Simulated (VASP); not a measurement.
Write the native input for VASP 6.6.1 that does the following.

```
Task                   : single point
Functional             : PBE
Potentials or basis    : VASP PAW PBE potentials, release 64 (W_sv, Cl)
Cutoff                 : 500 eV
k mesh                 : 4 × 4 × 3
Occupations            : gaussian, width 0.2 eV
Spin                   : no spin polarisation
Dipole correction      : no
Further INCAR settings : ALGO = Normal; EDIFF = 1e-06; NBANDS = 32
```

The structure of W2Cl3 lies in POSCAR:

```
W2Cl3
1.0
    4.1905109999      0.0000000000      0.0000000000
    0.0000000000      4.1905109999      0.0000000000
    0.0000000000      0.0000000000      7.3946473727
W Cl
2 3
Direct
    0.0000000000      0.0000000000      0.0000000000
    0.5000000000      0.5000000000      0.0000000000
    0.5000000000      0.5000000000      0.5000000000
    0.0000000000      0.5000000000      0.5000000000
    0.5000000000      0.0000000000      0.5000000000
```

The cell was generated, and may not be a known phase.

The input as run:

INCAR

```
SYSTEM = W2Cl3
ALGO = Normal ; EDIFF = 1E-6
ENCUT = 500 ; GGA = PE
GGA_COMPAT = .FALSE. ; ISIF = 2
ISMEAR = 0 ; LASPH = .TRUE.
LCHARG = .FALSE. ; LREAL = .FALSE.
LWAVE = .FALSE. ; NBANDS = 32
NELM = 120 ; PREC = Accurate
SIGMA = 0.2
```

KPOINTS

```
k-points
0
G
  4 4 3
  0 0 0
```

Potentials or basis: VASP PAW PBE potentials, release 64 (W_sv, Cl).

Run with:

```sh
$ cat potpaw_PBE.64/W_sv/POTCAR potpaw_PBE.64/Cl/POTCAR > POTCAR
$ mpirun -np 1 vasp_std > vasp.out
```

Results of the run:

```yaml
Pressure: 0.0 GPa
Band_gap_on_the_k_mesh: zero (an odd number of electrons rules out a gap without spin polarisation)
```

Caveat: the k points lie up to 0.37 Å⁻¹ apart, too coarse for converged energies and pressures of a metal; spin-orbit coupling is left out, which moves the levels of the heavy elements; an odd number of electrons without spin polarisation forces a metal; a magnetic or distorted state may lie lower.

Wall time 49 s on 1 thread of Intel Xeon 8481C, with other jobs on the host, peak memory 0.23 GiB.
